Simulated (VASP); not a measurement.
MgO: vibrations by perturbation theory with PBEsol

MgO:

```xyz
2
Lattice="0.0000 2.1071 2.1071 2.1071 0.0000 2.1071 2.1071 2.1071 0.0000" Properties=species:S:1:pos:R:3 pbc="T T T"
Mg    0.0000    0.0000    0.0000
O     2.1071    2.1071    2.1071
```

```yaml
Program: VASP 6.6.1
Task: vibrations by perturbation theory
Functional: PBEsol
Potentials_or_basis: VASP PAW PBE potentials, release 64 (Mg, O)
Cutoff: 600 eV
k_mesh: 12 × 12 × 12
Occupations: gaussian, width 0.01 eV
Spin: no spin polarisation
Dipole_correction: no
Further_INCAR_settings: ALGO = Normal; EDIFF = 1e-08; NBANDS = 11; IBRION = 8; NSW = 1
```

The electronic dielectric tensor (diagonal) is 3.17. The born charges (mean of the diagonal) is Mg +1.97; O -1.97 e. The highest phonon frequency at Γ, LO-TO splitting left out is 390 cm⁻¹.

Phonon frequencies in cm⁻¹ (negative: imaginary):
```tsv
q point	frequencies
(0.000, 0.000, 0.000)	0 0 0 390 390 390
```

Electronic dielectric tensor:
```
3.17 0.00 0.00
0.00 3.17 0.00
0.00 0.00 3.17
```

Born effective charge tensors (e):
atom 1, Mg
```
1.97 0.00 0.00
0.00 1.97 0.00
0.00 0.00 1.97
```
atom 2, O
```
-1.97  0.00  0.00
 0.00 -1.97  0.00
 0.00  0.00 -1.97
```

It took 2.8 min on 1 thread of Intel Xeon 8481C (shared host), peak memory 0.25 GiB.
